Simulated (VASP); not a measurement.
# CdIn2O4 (Fd-3m) in VASP: a series of runs

CdIn2O4 is run at these levels: r2SCAN, PBE; tasks: single point, relaxation of cell and atoms.

All numbers are computed with VASP 6.6.1; they aren't measurements. Logs are shortened: lines on timing, memory, paths and dates and some standing lists are left out, and cuts for length are marked.

### 1 The cell of the first run

It takes space group Fd-3m (No. 227, cubic). Conventional cell: a = 9.201 Å, b = 9.201 Å, c = 9.201 Å, α = 90.00°, β = 90.00°, γ = 90.00°. Cd (site symmetry -43m) has 4 O at 2.20 Å within 2.9 Å. Within 2.9 Å of In (site symmetry -3m) lie 6 O at 2.19 Å. O (site symmetry 3m) has 3 In at 2.19 Å and 1 Cd at 2.20 Å and 3 O at 2.91 Å within 3.0 Å.

### 2 Single point, r2SCAN

The input, POSCAR:

```
CdIn2O4
1.0
    0.0000000000      4.6003644950      4.6003644950
    4.6003644950      0.0000000000      4.6003644950
    4.6003644950      4.6003644950      0.0000000000
Cd In O
2 4 8
Direct
    0.2500000000      0.2500000000      0.2500000000
    0.0000000000      0.0000000000      0.0000000000
    0.1250000000      0.6250000000      0.6250000000
    0.6250000000      0.6250000000      0.6250000000
    0.6250000000      0.1250000000      0.6250000000
    0.6250000000      0.6250000000      0.1250000000
    0.8618762728      0.8618762728      0.8618762728
    0.8356288185      0.3881237272      0.3881237272
    0.3881237272      0.3881237272      0.8356288185
    0.3881237272      0.8356288185      0.3881237272
    0.8618762728      0.8618762728      0.4143711815
    0.8618762728      0.4143711815      0.8618762728
    0.3881237272      0.3881237272      0.3881237272
    0.4143711815      0.8618762728      0.8618762728
```

The input, INCAR.step1:

```
ALGO     = Normal         # electronic algorithm
EDIFF    = 1E-5           # SCF threshold, eV
ENCUT    = 660            # plane-wave cutoff, eV
GGA      = PE             # functional
GGA_COMPAT= F            
ISMEAR   = 0              # smearing method
LASPH    = T              # aspherical terms in the spheres
LCHARG   = F              # write CHGCAR
LREAL    = F              # projectors in reciprocal space
LWAVE    = T              # write WAVECAR
NBANDS   = 75             # bands
NELM     = 120            # most SCF steps
PREC     = Accurate       # precision mode
SIGMA    = 0.01           # smearing width, eV
```

The input, INCAR.step2:

```
ALGO     = Normal         # electronic algorithm
EDIFF    = 1E-6           # SCF threshold, eV
ENCUT    = 660            # plane-wave cutoff, eV
GGA_COMPAT= F            
ISIF     = 2              # what is computed and relaxed
ISMEAR   = 0              # smearing method
ISTART   = 1            
LASPH    = T              # aspherical terms in the spheres
LCHARG   = F              # write CHGCAR
LMIXTAU  = T            
LREAL    = F              # projectors in reciprocal space
LWAVE    = F              # write WAVECAR
METAGGA  = R2SCAN         # meta-GGA
NBANDS   = 75             # bands
NELM     = 120            # most SCF steps
PREC     = Accurate       # precision mode
SIGMA    = 0.01           # smearing width, eV
```

The input, KPOINTS:

```
k-points
0
Gamma
  6 6 6
```

Potentials or basis: VASP PAW PBE potentials, release 64 (Cd, In_d, O).

Started as:

```console
> cat potpaw_PBE.64/Cd/POTCAR potpaw_PBE.64/In_d/POTCAR potpaw_PBE.64/O/POTCAR > POTCAR
> cp INCAR.step1 INCAR
> mpirun -np 1 vasp_std > vasp.out
> cp INCAR.step2 INCAR
> mpirun -np 1 vasp_std > vasp.out
```

OUTCAR:

```text
EDIFF = 1E-6
   ENCUT = 660
   ISIF = 2
   ISMEAR = 0
   ISTART = 1
   LASPH = T
   LREAL = F
   METAGGA = R2SCAN
   NELM = 120
   PREC = Accurate

 ion  position               nearest neighbor table
   1  0.250  0.250  0.250-   8 2.20   9 2.20  10 2.20  13 2.20   6 3.81   5 3.81   3 3.81   4 3.81
                             4 3.81   4 3.81   3 3.81   3 3.81   6 3.81   5 3.81   5 3.81   6 3.81
   2  0.000  0.000  0.000-  11 2.20  12 2.20  14 2.20   7 2.20   6 3.81   4 3.81   4 3.81   4 3.81
                             3 3.81   5 3.81   5 3.81   6 3.81   3 3.81   6 3.81   5 3.81   3 3.81
   3  0.125  0.625  0.625-   7 2.19  13 2.19  10 2.19  11 2.19  12 2.19   9 2.19   4 3.25   6 3.25
                             5 3.25   4 3.25   5 3.25   6 3.25   1 3.81   2 3.81   1 3.81   2 3.81
   4  0.625  0.625  0.625-   8 2.19   9 2.19  10 2.19  11 2.19  12 2.19  14 2.19   3 3.25   5 3.25
                             6 3.25   6 3.25   5 3.25   3 3.25   2 3.81   1 3.81   2 3.81   1 3.81
   5  0.625  0.125  0.625-   7 2.19  13 2.19   9 2.19  11 2.19   8 2.19  14 2.19   4 3.25   6 3.25
                             3 3.25   4 3.25   6 3.25   3 3.25   1 3.81   2 3.81   2 3.81   1 3.81
   6  0.625  0.625  0.125-   7 2.19  13 2.19  10 2.19  12 2.19   8 2.19  14 2.19   4 3.25   3 3.25
                             4 3.25   5 3.25   5 3.25   3 3.25   1 3.81   2 3.81   2 3.81   1 3.81
   7  0.862  0.862  0.862-   3 2.19   5 2.19   6 2.19   2 2.20
   8  0.836  0.388  0.388-   4 2.19   5 2.19   6 2.19   1 2.20
   9  0.388  0.388  0.836-   4 2.19   3 2.19   5 2.19   1 2.20
  10  0.388  0.836  0.388-   4 2.19   3 2.19   6 2.19   1 2.20
  11  0.862  0.862  0.414-   4 2.19   3 2.19   5 2.19   2 2.20
  12  0.862  0.414  0.862-   4 2.19   3 2.19   6 2.19   2 2.20
  13  0.388  0.388  0.388-   3 2.19   5 2.19   6 2.19   1 2.20
  14  0.414  0.862  0.862-   4 2.19   5 2.19   6 2.19   2 2.20

  LATTYP: Found a face centered cubic cell.
 ALAT       =     9.2007289900

  Lattice vectors:

 A1 = (   0.0000000000,   4.6003644950,   4.6003644950)
 A2 = (   4.6003644950,   0.0000000000,   4.6003644950)
 A3 = (   4.6003644950,   4.6003644950,   0.0000000000)

Analysis of symmetry for initial positions (statically):
=====================================================================
 Subroutine PRICEL returns:
 Original cell was already a primitive cell.

 Routine SETGRP: Setting up the symmetry group for a
 face centered cubic supercell.

 Subroutine GETGRP returns: Found 48 space group operations
 (whereof 24 operations were pure point group operations)
 out of a pool of 48 trial point group operations.

The static configuration has the point symmetry T_d .
 The point group associated with its full space group is O_h .

Analysis of symmetry for dynamics (positions and initial velocities):
=====================================================================
 Subroutine PRICEL returns:
 Original cell was already a primitive cell.

 Routine SETGRP: Setting up the symmetry group for a
 face centered cubic supercell.

 Subroutine GETGRP returns: Found 48 space group operations
 (whereof 24 operations were pure point group operations)
 out of a pool of 48 trial point group operations.

The dynamic configuration has the point symmetry T_d .
 The point group associated with its full space group is O_h .

 Subroutine INISYM returns: Found 48 space group operations
 (whereof 24 operations are pure point group operations),
 and found     1 'primitive' translations

----------------------------------------------------------------------------------------

                                     Primitive cell

  volume of cell :     194.7183

  direct lattice vectors                    reciprocal lattice vectors
     0.000000000  4.600364495  4.600364495    -0.108687040  0.108687040  0.108687040
     4.600364495  0.000000000  4.600364495     0.108687040 -0.108687040  0.108687040
     4.600364495  4.600364495  0.000000000     0.108687040  0.108687040 -0.108687040

  length of vectors
[... 46 lines left out ...]
     AMIX     =   0.40;   BMIX     =  1.00
     AMIX_MAG =   1.60;   BMIX_MAG =  1.00
  volume/ion in A,a.u.               =      13.91        93.86
  Fermi-wavevector in a.u.,A,eV,Ry     =   1.408466  2.661616 26.990932  1.983778
  Thomas-Fermi vector in A             =   2.530621
   LORBIT       =      0    0 simple, 1 ext, 2 COOP (PROOUT), +10 PAW based schemes
   METAGGA = R2SCAN    functional components
   LHFCALC =     F    Hartree Fock is set to
   AEXX    =    0.0000 exact exchange contribution
   IVDW    =     0    specifies the selected vdW correction
   LEPSILON=     F    determine dielectric tensor
   LRPA    =     F    only Hartree local field effects (RPA)
 non-spin polarized calculation
 Gauss-broadening in eV      SIGMA  =   0.01
  energy-cutoff  :      660.00
  volume of cell :      194.72
 maximum number of plane-waves:      7583
 NGX is ok and might be reduce to    56

 number of electron     123.9999970 magnetization

 Free energy of the ion-electron system (eV)
  ---------------------------------------------------
  ext. energy  EPLUGINS =         0.00000000
  ---------------------------------------------------
  free energy    TOTEN  =      -202.06602990 eV

  energy without entropy =     -202.06602990  energy(sigma->0) =     -202.06602990

 E-fermi :   3.2003     XC(G=0): -11.4187

 val. band max:        3.1428547104   @ k =   0.5000   0.0000   0.0000
 cond. band min:       4.7120979797   @ k =   0.0000   0.0000   0.0000
 fundamental gap:      1.5692432693
 Fermi energy:         3.2002598679

 k-point     1 :       0.0000    0.0000    0.0000
  band No.  band energies     occupation
      1     -15.1736      2.00000
      2     -14.5854      2.00000
      3     -14.5854      2.00000
      4     -14.5854      2.00000
      5     -14.3328      2.00000
      6     -14.0997      2.00000
[... 1221 lines left out ...]
     73      13.4512      0.00000
     74      13.4512      0.00000
 [bands above 74 left out]

------------------------ aborting loop because EDIFF is reached ----------------------------------------

  FORCE on cell =-STRESS in cart. coord.  units (eV):
  Direction    XX          YY          ZZ          XY          YZ          ZX
  --------------------------------------------------------------------------------------
  -------------------------------------------------------------------------------------
  Total        1.1981955      1.1981955      1.1981955      0.0000000      0.0000000     -0.0000000
  in kB        9.8589701      9.8589701      9.8589701      0.0000000      0.0000000     -0.0000000
  external PRESSURE =       9.8589701 kB  Pullay stress =       0.0000000 kB

 VOLUME and BASIS-vectors are now :
 -----------------------------------------------------------------------------
  energy-cutoff  :      660.00
  volume of cell :      194.72
      direct lattice vectors                 reciprocal lattice vectors
     0.000000000  4.600364495  4.600364495    -0.108687040  0.108687040  0.108687040
     4.600364495  0.000000000  4.600364495     0.108687040 -0.108687040  0.108687040
     4.600364495  4.600364495  0.000000000     0.108687040  0.108687040 -0.108687040

 POSITION                                       TOTAL-FORCE (eV/Angst)
 -----------------------------------------------------------------------------------
      2.30018      2.30018      2.30018        -0.000000     -0.000000     -0.000000
      0.00000      0.00000      0.00000        -0.000000     -0.000000     -0.000000
      5.75046      3.45027      3.45027        -0.000000     -0.000000     -0.000000
      5.75046      5.75046      5.75046        -0.000000     -0.000000     -0.000000
      3.45027      5.75046      3.45027        -0.000000     -0.000000     -0.000000
      3.45027      3.45027      5.75046        -0.000000     -0.000000     -0.000000
      7.92989      7.92989      7.92989        -0.004498     -0.004498     -0.004498
      3.57102      5.62971      5.62971         0.004498     -0.004498     -0.004498
      5.62971      5.62971      3.57102        -0.004498     -0.004498      0.004498
      5.62971      3.57102      5.62971        -0.004498      0.004498     -0.004498
      5.87120      5.87120      7.92989         0.004498      0.004498     -0.004498
      5.87120      7.92989      5.87120         0.004498     -0.004498      0.004498
      3.57102      3.57102      3.57102         0.004498      0.004498      0.004498
      7.92989      5.87120      5.87120        -0.004498      0.004498      0.004498
 -----------------------------------------------------------------------------------
    total drift:                               -0.000000     -0.000000      0.000000

  FREE ENERGIE OF THE ION-ELECTRON SYSTEM (eV)
  ---------------------------------------------------
  free  energy   TOTEN  =      -202.0660298969 eV

  energy  without entropy=     -202.0660298969  energy(sigma->0) =     -202.06602990
```

Wall time 18 min (1 thread of AMD EPYC 9R45 (Zen 5), shared host); peak memory 0.59 GiB.

Results:

| Item | Value |
| --- | --- |
| Free energy | -202.0660 eV |
| Pressure | 1.0 GPa |
| Largest force | 0.008 eV/Å |
| Band gap on the k mesh | 1.57 eV (least direct gap 1.64 eV) |

Forces in eV/Å, atoms in the order of the input:
```
Cd   0.000  0.000  0.000
Cd   0.000  0.000  0.000
In   0.000  0.000  0.000
In   0.000  0.000  0.000
In   0.000  0.000  0.000
In   0.000  0.000  0.000
O   -0.004 -0.004 -0.004
O    0.004 -0.004 -0.004
O   -0.004 -0.004  0.004
O   -0.004  0.004 -0.004
O    0.004  0.004 -0.004
O    0.004 -0.004  0.004
O    0.004  0.004  0.004
O   -0.004  0.004  0.004
```

Levels at points of the mesh, in eV from the valence-band top:
```
           k point  band 60  band 61  band 62  band 63  band 64  band 65
(0.00, 0.00, 0.00)    -0.10    -0.07    -0.07     1.57     5.78     6.37
(0.50, 0.00, 0.00)    -0.29     0.00     0.00     4.30     4.43     6.58
(0.50, 0.50, 0.00)    -0.19    -0.09    -0.09     5.08     5.08     6.68
```

Caveat: the PAW data sets were made with another functional, which shifts forces and pressure a little; spin-orbit coupling is left out, which moves the levels of the heavy elements. A k mesh can miss the band edges.

### 3 Single point, PBE

The input, INCAR:

```
PREC = Accurate
ENCUT = 600
EDIFF = 1E-6
ISMEAR = -1
SIGMA = 0.02
LREAL = False
LASPH = True
NELM = 120
ALGO = Normal
ISIF = 2
LWAVE = False
LCHARG = True
GGA = PE
LELF = True
LVHAR = True
NBANDS = 75
GGA_COMPAT = False
```

The input, KPOINTS:

```
regular mesh
0
Gamma
  6 6 6
```

POSCAR is that of step 2.

Potentials or basis: VASP PAW PBE potentials, release 64 (Cd, In_d, O).

Started as:

```console
> cat potpaw_PBE.64/Cd/POTCAR potpaw_PBE.64/In_d/POTCAR potpaw_PBE.64/O/POTCAR > POTCAR
> mpirun -np 1 vasp_std > vasp.out
```

Wall time 5.8 min (1 thread of Intel Xeon 6975P-C (Granite Rapids), shared host); peak memory 0.52 GiB.

It converged, with:

- Free energy: -71.5485 eV
- Pressure: 6.0 GPa
- Largest force: 0.159 eV/Å
- Band gap on the k mesh: 1.06 eV (least direct gap 1.12 eV)

Forces on the atoms (eV/Å):
```
Cd   0.000  0.000  0.000
Cd   0.000  0.000  0.000
In   0.000  0.000  0.000
In   0.000  0.000  0.000
In   0.000  0.000  0.000
In   0.000  0.000  0.000
O    0.092  0.092  0.092
O   -0.092  0.092  0.092
O    0.092  0.092 -0.092
O    0.092 -0.092  0.092
O   -0.092 -0.092  0.092
O   -0.092  0.092 -0.092
O   -0.092 -0.092 -0.092
O    0.092 -0.092 -0.092
```

Levels at points of the mesh, in eV from the valence-band top:
| k point | band 58 | band 59 | band 60 | band 61 | band 62 | band 63 | band 64 | band 65 | band 66 | band 67 |
| --- | --- | --- | --- | --- | --- | --- | --- | --- | --- | --- |
| (0.00, 0.00, 0.00) | -0.09 | -0.09 | -0.09 | -0.06 | -0.06 | 1.06 | 5.06 | 5.74 | 5.74 | 5.74 |
| (0.50, 0.00, 0.00) | -0.33 | -0.30 | -0.30 | 0.00 | 0.00 | 3.76 | 3.93 | 5.97 | 6.61 | 6.64 |
| (0.50, 0.50, 0.00) | -0.70 | -0.20 | -0.20 | -0.08 | -0.08 | 4.55 | 4.55 | 6.04 | 6.04 | 6.63 |

Caveat: the cell stands under pressure; spin-orbit coupling is left out, which moves the levels of the heavy elements.

### 4 Relaxation of cell and atoms, PBE

This run uses another cell than the first one, of 14.01 Å³/atom.

The input, INCAR:

```
  PREC = Accurate
  ENCUT = 600
  EDIFF = 1E-7
  ISMEAR = -1
  SIGMA = 0.02
  LREAL = False
  LASPH = True
  NELM = 120
  ALGO = Normal
  ISIF = 3
  LWAVE = False
  LCHARG = False
  GGA = PE
  IBRION = 2
  NSW = 80
  EDIFFG = -0.005
  GGA_COMPAT = False
  NELMIN = 4
```

The input, KPOINTS:

```
regular mesh
0
Gamma
  4 4 4
```

The input, POSCAR:

```
CdIn2O4
1.0
    0.0000000000      4.6110186847      4.6110186847
    4.6110186847      0.0000000000      4.6110186847
    4.6110186847      4.6110186847      0.0000000000
Cd In O
2 4 8
Direct
    0.2500000000      0.2500000000      0.2500000000
    0.0000000000      0.0000000000      0.0000000000
    0.1250000000      0.6250000000      0.6250000000
    0.6250000000      0.6250000000      0.6250000000
    0.6250000000      0.1250000000      0.6250000000
    0.6250000000      0.6250000000      0.1250000000
    0.8617459100      0.8617459100      0.8617459100
    0.8352377300      0.3882540900      0.3882540900
    0.3882540900      0.3882540900      0.8352377300
    0.3882540900      0.8352377300      0.3882540900
    0.8617459100      0.8617459100      0.4147622700
    0.8617459100      0.4147622700      0.8617459100
    0.3882540900      0.3882540900      0.3882540900
    0.4147622700      0.8617459100      0.8617459100
```

Started as:

```console
> cat potpaw_PBE.64/Cd/POTCAR potpaw_PBE.64/In_d/POTCAR potpaw_PBE.64/O/POTCAR > POTCAR
> mpirun -np 1 vasp_std > vasp.out
```

Run time: 14 min. Hardware: 1 thread of Intel Xeon 6975P-C (Granite Rapids), shared host; peak memory 0.51 GiB.

The run converged. Its results:

| Item | Value |
| --- | --- |
| Free energy | -71.6969 eV |
| Relaxed volume | 14.50 Å³/atom |
| Relaxed cell | a = 6.597 Å, b = 6.597 Å, c = 6.597 Å, α = 60.00°, β = 60.00°, γ = 60.00° |
| Space group after relaxing (to 0.1 Å) | Fd-3m (No. 227) |
| Energy gained by relaxing | 7.4 meV/atom |
| Ionic steps | 7 |
| Pressure after relaxing | 0.0 GPa |
| Band gap on the k mesh | 0.89 eV (least direct gap 0.96 eV) |

Forces in eV/Å, atoms in the order of the input:
```
Cd   0.000  0.000  0.000
Cd   0.000  0.000  0.000
In   0.000  0.000  0.000
In   0.000  0.000  0.000
In   0.000  0.000  0.000
In   0.000  0.000  0.000
O   -0.002 -0.002 -0.002
O    0.002 -0.002 -0.002
O   -0.002 -0.002  0.002
O   -0.002  0.002 -0.002
O    0.002  0.002 -0.002
O    0.002 -0.002  0.002
O    0.002  0.002  0.002
O   -0.002  0.002  0.002
```

Step by step:
```
step  energy change (eV)  largest force (eV/Å)  pressure (GPa)  volume (Å³)
   1              0.0000                0.1694            4.96       196.07
   2             -0.0324                0.2334           -3.56       208.64
   3             -0.1032                0.0619            0.03       202.78
   4             -0.1031                0.0575            0.12       202.65
   5             -0.1040                0.0123            0.08       202.81
   6             -0.1040                0.0030            0.07       202.86
   7             -0.1040                0.0030           -0.05       203.05
```

Final structure:
```
Cd In O
1.0
     0.00000    4.66504    4.66504
     4.66504    0.00000    4.66504
     4.66504    4.66504    0.00000
Cd In O
2 4 8
Direct
  0.25000 0.25000 0.25000
  0.00000 0.00000 0.00000
  0.12500 0.62500 0.62500
  0.62500 0.62500 0.62500
  0.62500 0.12500 0.62500
  0.62500 0.62500 0.12500
  0.86181 0.86181 0.86181
  0.83544 0.38819 0.38819
  0.38819 0.38819 0.83544
  0.38819 0.83544 0.38819
  0.86181 0.86181 0.41456
  0.86181 0.41456 0.86181
  0.38819 0.38819 0.38819
  0.41456 0.86181 0.86181
```

Levels at points of the mesh, in eV from the valence-band top:
```
           k point  band 58  band 59  band 60  band 61  band 62  band 63  band 64  band 65  band 66  band 67
(0.00, 0.00, 0.00)    -0.08    -0.08    -0.08    -0.07    -0.07     0.89     4.80     5.50     5.50     5.50
(0.50, 0.00, 0.00)    -0.29    -0.27    -0.27     0.00     0.00     3.55     3.76     5.71     6.28     6.29
(0.50, 0.50, 0.00)    -0.66    -0.19    -0.19    -0.07    -0.07     4.33     4.33     5.74     5.74     6.33
```

Caveat: spin-orbit coupling is left out, which moves the levels of the heavy elements. A k mesh can miss the band edges.

### 5 Summary

| task | level | cell | k mesh | cutoff (eV) | smearing | gap on the mesh (eV) | pressure (GPa) | largest force (eV/Å) |
| --- | --- | --- | --- | --- | --- | --- | --- | --- |
| single point | r2SCAN | a = 6.506 Å, angles 60.0°, 14 atoms, atomic positions A | 6 × 6 × 6 | 660 | gaussian 0.01 eV | 1.57 | 1.0 | 0.01 |
| single point | PBE | a = 6.506 Å, angles 60.0°, 14 atoms, atomic positions A | 6 × 6 × 6 | 600 | fermi-dirac 0.02 eV | 1.06 | 6.0 | 0.16 |
| relaxation of cell and atoms | PBE | relaxed from a = 6.521 Å, angles 60.0°, 14 atoms, atomic positions B | 4 × 4 × 4 | 600 | fermi-dirac 0.02 eV | 0.89 | 0.0 | - |

Alike in all rows: potentials or basis VASP PAW PBE potentials, release 64 (Cd, In_d, O); no spin polarisation.

Caveats: spin-orbit coupling is left out, which moves the levels of the heavy elements; the PAW data sets were made with another functional, which shifts forces and pressure a little (at least some runs); the cell stands under pressure (at least some runs).

Total energies depend on the potentials used, so only differences within one code and one set of settings carry meaning.
